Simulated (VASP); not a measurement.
# OH2 in VASP: single point with PBE+D3(BJ)

Aim: the single point of OH2 with PBE+D3(BJ).

Everything below comes from runs of VASP 6.6.1. Logs are shortened: lines on timing, memory, paths and dates and some standing lists are left out, and cuts for length are marked.

## 1. The cell of the first run

The cell holds a molecule in a box, 3 atoms: a = 8.110 Å, b = 8.123 Å, c = 27.476 Å, α = 90.00°, β = 90.00°, γ = 90.00°.

## 2. Single point, PBE+D3(BJ)

Input file INCAR:

```
PREC     = Accurate       # precision mode
ENCUT    = 520            # plane-wave cutoff, eV
EDIFF    = 1E-6           # SCF threshold, eV
ISMEAR   = 0              # smearing method
SIGMA    = 0.05           # smearing width, eV
LREAL    = False          # projectors in reciprocal space
LASPH    = True           # aspherical terms in the spheres
NELM     = 80             # most SCF steps
ALGO     = Normal         # electronic algorithm
ISIF     = 2              # what is computed and relaxed
LWAVE    = False          # write WAVECAR
LCHARG   = False          # write CHGCAR
LDIPOL   = True         
IDIPOL   = 3            
DIPOL    = 0.5 0.5 0.696
GGA      = PE             # functional
IVDW     = 12             # dispersion correction
NBANDS   = 11             # bands
```

Input file KPOINTS:

```
regular mesh
0
Gamma
  2 2 1
```

Input file POSCAR:

```
H2O
1.0
    8.1097874832      0.0000000000      0.0000000000
    0.0000000000      8.1227572128      0.0000000000
    0.0000000000      0.0000000000     27.4762880699
O H
1 2
Direct
   -0.0291220852      0.9665467849      0.7027635266
    0.0148202978      1.0372626577      0.6770466798
    0.0583936006      0.8873948241      0.7085668944
```

Potentials or basis: VASP PAW PBE potentials, release 64 (O, H).

Launch:

```bash
$ cat potpaw_PBE.64/O/POTCAR potpaw_PBE.64/H/POTCAR > POTCAR
$ mpirun -np 1 vasp_std > vasp.out
```

OUTCAR:

```text
PREC = Accurate
   ENCUT = 520
   EDIFF = 1E-6
   ISMEAR = 0
   LREAL = False
   LASPH = True
   NELM = 80
   ISIF = 2
   GGA = PE
   IVDW = 12
 IVDW          = 12

 ion  position               nearest neighbor table
   1  0.971  0.967  0.703-   3 0.97   2 0.98
   2  0.015  0.037  0.677-   1 0.98
   3  0.058  0.887  0.709-   1 0.97

  LATTYP: Found a simple orthorhombic cell.
 ALAT       =     8.1097874832
 B/A-ratio  =     1.0015992687
 C/A-ratio  =     3.3880404544

  Lattice vectors:

 A1 = (   8.1097874832,   0.0000000000,   0.0000000000)
 A2 = (   0.0000000000,   8.1227572128,   0.0000000000)
 A3 = (   0.0000000000,   0.0000000000,  27.4762880699)

Analysis of symmetry for initial positions (statically):
=====================================================================
 Subroutine PRICEL returns:
 Original cell was already a primitive cell.

 Routine SETGRP: Setting up the symmetry group for a
 simple orthorhombic supercell.

 Subroutine GETGRP returns: Found  1 space group operations
 (whereof  1 operations were pure point group operations)
 out of a pool of  8 trial point group operations.

The static configuration has the point symmetry C_1 .

Analysis of symmetry for dynamics (positions and initial velocities):
=====================================================================
 Subroutine PRICEL returns:
 Original cell was already a primitive cell.

 Routine SETGRP: Setting up the symmetry group for a
 simple orthorhombic supercell.

 Subroutine GETGRP returns: Found  1 space group operations
 (whereof  1 operations were pure point group operations)
 out of a pool of  8 trial point group operations.

The dynamic configuration has the point symmetry C_1 .

 Subroutine INISYM returns: Found  1 space group operations
 (whereof  1 operations are pure point group operations),
 and found     1 'primitive' translations

----------------------------------------------------------------------------------------

                                     Primitive cell

  volume of cell :    1809.9685

  direct lattice vectors                    reciprocal lattice vectors
     8.109787483  0.000000000  0.000000000     0.123307793  0.000000000  0.000000000
     0.000000000  8.122757213  0.000000000     0.000000000  0.123110906  0.000000000
     0.000000000  0.000000000 27.476288070     0.000000000  0.000000000  0.036395018

  length of vectors
     8.109787483  8.122757213 27.476288070     0.123307793  0.123110906  0.036395018

  position of ions in fractional coordinates (direct lattice)
     0.970877915  0.966546785  0.702763527
     0.014820298  0.037262658  0.677046680
     0.058393601  0.887394824  0.708566894

  ion indices of the primitive-cell ions
   primitive index   ion index
                 1           1
                 2           2
                 3           3

----------------------------------------------------------------------------------------

 KPOINTS: regular mesh

Automatic generation of k-mesh.
 Grid dimensions read from file:
 generate k-points for:    2    2    1

 Generating k-lattice:

  Cartesian coordinates                     Fractional coordinates (reciprocal lattice)
     0.061653897  0.000000000  0.000000000     0.500000000  0.000000000  0.000000000
     0.000000000  0.061555453  0.000000000     0.000000000  0.500000000  0.000000000
     0.000000000  0.000000000  0.036395018     0.000000000  0.000000000  1.000000000

  Length of vectors
     0.061653897  0.061555453  0.036395018

  Shift w.r.t. Gamma in fractional coordinates (k-lattice)
     0.000000000  0.000000000  0.000000000

 Subroutine IBZKPT returns following result:
 ===========================================

 Found      4 irreducible k-points:

 Following reciprocal coordinates:
            Coordinates               Weight
  0.000000  0.000000  0.000000      1.000000
  0.500000  0.000000  0.000000      1.000000
  0.000000  0.500000  0.000000      1.000000
  0.500000  0.500000  0.000000      1.000000
   k-points           NKPTS =      4   k-points in BZ     NKDIM =      4   number of bands    NBANDS=     11
   number of dos      NEDOS =    301   number of ions     NIONS =      3
   total plane-waves  NPLWV = 756000
   dimension x,y,z NGX =    60 NGY =   60 NGZ =  210
   dimension x,y,z NGXF=   120 NGYF=  120 NGZF=  420
   ions per type =               1   2
   NGX,Y,Z   is equivalent  to a cutoff of  12.30, 12.28, 12.71 a.u.
   NGXF,Y,Z  is equivalent  to a cutoff of  24.60, 24.56, 25.41 a.u.
 SYSTEM =  unknown system
   PREC   = accura    normal or accurate (medium, high low for compatibility)
   ISTART =      0    job   : 0-new  1-cont  2-samecut
   ICHARG =      2    charge: 1-file 2-atom 10-const
   ISPIN  =      1    spin polarized calculation?
   LNONCOLLINEAR =      F non collinear calculations
   LSORBIT =      F    spin-orbit coupling
   LASPH  =      T    aspherical Exc in radial PAW
   ENCUT  =  520.0 eV  38.22 Ry    6.18 a.u.  15.08 15.10 51.09*2*pi/ulx,y,z
   NELM   =     80;   NELMIN=  2; NELMDL= -5     # of ELM steps
   EDIFF  = 0.1E-05   stopping-criterion for ELM
   LREAL  =      F    real-space projection
   EDIFFG = 0.1E-04   stopping-criterion for IOM
   NSW    =      0    number of steps for IOM
   IBRION =     -1    ionic relax: 0-MD 1-quasi-New 2-CG
   NFREE  =      0    steps in history (QN), initial steepest desc. (CG)
   ISIF   =      2    stress and relaxation
   ISYM   =      2    0-nonsym 1-usesym 2-fastsym
   POTIM  = 0.5000    time-step for ionic-motion
   TEBEG  =    0.0;   TEEND  =   0.0 temperature during run
   PSTRESS=    0.0 pullay stress
   NELECT =       8.0000    total number of electrons
   NUPDOWN=      -1.0000    fix difference up-down
   EMIN   =  10.00;   EMAX   =-10.00  energy-range for DOS
   EFERMI =   0.00;   METHOD = LEGACY
   ISMEAR =     0;   SIGMA  =   0.05  broadening in eV -4-tet -1-fermi 0-gaus
   EFERMI_NEDOS =   21; number of points for ismear=-14 and -15
   IALGO  =     38    algorithm
   IMIX   =      4    mixing-type and parameters
     AMIX     =   0.40;   BMIX     =  1.00
     AMIX_MAG =   1.60;   BMIX_MAG =  1.00
  volume/ion in A,a.u.               =     603.32      4071.42
  Fermi-wavevector in a.u.,A,eV,Ry     =   0.268667  0.507707  0.982096  0.072182
  Thomas-Fermi vector in A             =   1.105252
   LORBIT       =      0    0 simple, 1 ext, 2 COOP (PROOUT), +10 PAW based schemes
   GGA     = PE    functional components
   LHFCALC =     F    Hartree Fock is set to
   AEXX    =    0.0000 exact exchange contribution
   IVDW    =    12    specifies the selected vdW correction
   LEPSILON=     F    determine dielectric tensor
   LRPA    =     F    only Hartree local field effects (RPA)
 non-spin polarized calculation
 Gauss-broadening in eV      SIGMA  =   0.05
  energy-cutoff  :      520.00
  volume of cell :     1809.97
 maximum number of plane-waves:     48852
   NGX = 31   NGY = 31   NGZ =103

 number of electron       8.0000002 magnetization

 dipolmoment           0.000000      0.000000      0.168804 electrons x Angstroem

 Free energy of the ion-electron system (eV)
  ---------------------------------------------------
  ext. energy  EPLUGINS =         0.00000000
  ---------------------------------------------------
  free energy    TOTEN  =       -14.23382376 eV

  energy without entropy =      -14.23382376  energy(sigma->0) =      -14.23382376

 E-fermi :  -6.8453     XC(G=0):  -0.3205

 val. band max:       -7.1636347411   @ k =   0.0000   0.0000   0.0000
 cond. band min:      -1.1246080567   @ k =   0.0000   0.0000   0.0000
 fundamental gap:      6.0390266844
 Fermi energy:        -6.8453135978

 k-point     1 :       0.0000    0.0000    0.0000
  band No.  band energies     occupation
      1     -25.2262      2.00000
      2     -12.9906      2.00000
      3      -9.2446      2.00000
      4      -7.1636      2.00000
      5      -1.1246      0.00000
      6      -0.0818      0.00000
      7       0.1900      0.00000
      8       0.5763      0.00000
      9       0.6089      0.00000
     10       1.1753      0.00000
     11       1.2378      0.00000

 k-point     2 :       0.5000    0.0000    0.0000
  band No.  band energies     occupation
      1     -25.2262      2.00000
      2     -12.9906      2.00000
      3      -9.2449      2.00000
      4      -7.1637      2.00000
      5      -0.9492      0.00000
      6       0.2555      0.00000
      7       0.4548      0.00000
      8       0.5608      0.00000
      9       0.6818      0.00000
     10       0.8294      0.00000
     11       1.0734      0.00000

 k-point     3 :       0.0000    0.5000    0.0000
  band No.  band energies     occupation
      1     -25.2262      2.00000
      2     -12.9907      2.00000
      3      -9.2446      2.00000
      4      -7.1639      2.00000
      5      -0.9073      0.00000
      6       0.0910      0.00000
      7       0.4554      0.00000
      8       0.5372      0.00000
      9       0.7107      0.00000
     10       0.8190      0.00000
     11       1.1181      0.00000

 k-point     4 :       0.5000    0.5000    0.0000
  band No.  band energies     occupation
      1     -25.2262      2.00000
      2     -12.9907      2.00000
      3      -9.2449      2.00000
      4      -7.1640      2.00000
      5      -0.7623      0.00000
      6       0.3780      0.00000
      7       0.7221      0.00000
      8       0.9258      0.00000
      9       0.9759      0.00000
     10       1.0888      0.00000
     11       1.1083      0.00000

------------------------ aborting loop because EDIFF is reached ----------------------------------------

 vacuum level on the upper side and lower side of the slab       (xc-potential included)         0.224        -0.231

 Edisp (eV)   -0.01002

 E8    (eV) :    -0.0023

  FORCE on cell =-STRESS in cart. coord.  units (eV):
  Direction    XX          YY          ZZ          XY          YZ          ZX
  --------------------------------------------------------------------------------------
  -------------------------------------------------------------------------------------
  Total      -0.09460    -0.10182    -0.20092    -0.09408     0.09338     0.09039
  in kB      -0.08374    -0.09013    -0.17785    -0.08328     0.08266     0.08001
  external pressure =       -0.12 kB  Pullay stress =        0.00 kB

 VOLUME and BASIS-vectors are now :
 -----------------------------------------------------------------------------
  energy-cutoff  :      520.00
  volume of cell :     1809.97
      direct lattice vectors                 reciprocal lattice vectors
     8.109787483  0.000000000  0.000000000     0.123307793  0.000000000  0.000000000
     0.000000000  8.122757213  0.000000000     0.000000000  0.123110906  0.000000000
     0.000000000  0.000000000 27.476288070     0.000000000  0.000000000  0.036395018

 POSITION                                       TOTAL-FORCE (eV/Angst)
 -----------------------------------------------------------------------------------
      7.87361      7.85102     19.30933         0.079499      0.202412     -0.262038
      0.12019      0.30268     18.60273        -0.118858     -0.146649      0.213589
      0.47356      7.20809     19.46879         0.039358     -0.055763      0.048449
 -----------------------------------------------------------------------------------
    total drift:                               -0.000025      0.000002     -0.000044

  FREE ENERGIE OF THE ION-ELECTRON SYSTEM (eV)
  ---------------------------------------------------
  free  energy   TOTEN  =       -14.2438478215 eV

  energy  without entropy=      -14.2438478215  energy(sigma->0) =      -14.24384782

 vacuum level on the upper side and lower side of the slab         0.283        -0.181
```

Wall time 6.5 min (1 thread of Intel Xeon 8259CL, shared host); peak memory 1.2 GiB.

What came out:

| Quantity | Value |
| --- | --- |
| Free energy | -14.2438 eV |
| Largest force | 0.341 eV/Å |
| Gap between the frontier levels | 6.04 eV, direct |
| Dispersion energy per atom | -0.003 eV |

Forces in eV/Å, atoms in the order of the input:
```
O    0.079  0.202 -0.262
H   -0.119 -0.147  0.214
H    0.039 -0.056  0.048
```

Levels at points of the mesh, in eV from the valence-band top:
```
           k point  band 2  band 3  band 4  band 5  band 6  band 7
(0.00, 0.00, 0.00)   -5.83   -2.08    0.00    6.04    7.08    7.35
(0.50, 0.00, 0.00)   -5.83   -2.08    0.00    6.21    7.42    7.62
(0.00, 0.50, 0.00)   -5.83   -2.08    0.00    6.26    7.25    7.62
(0.50, 0.50, 0.00)   -5.83   -2.08    0.00    6.40    7.54    7.89
```
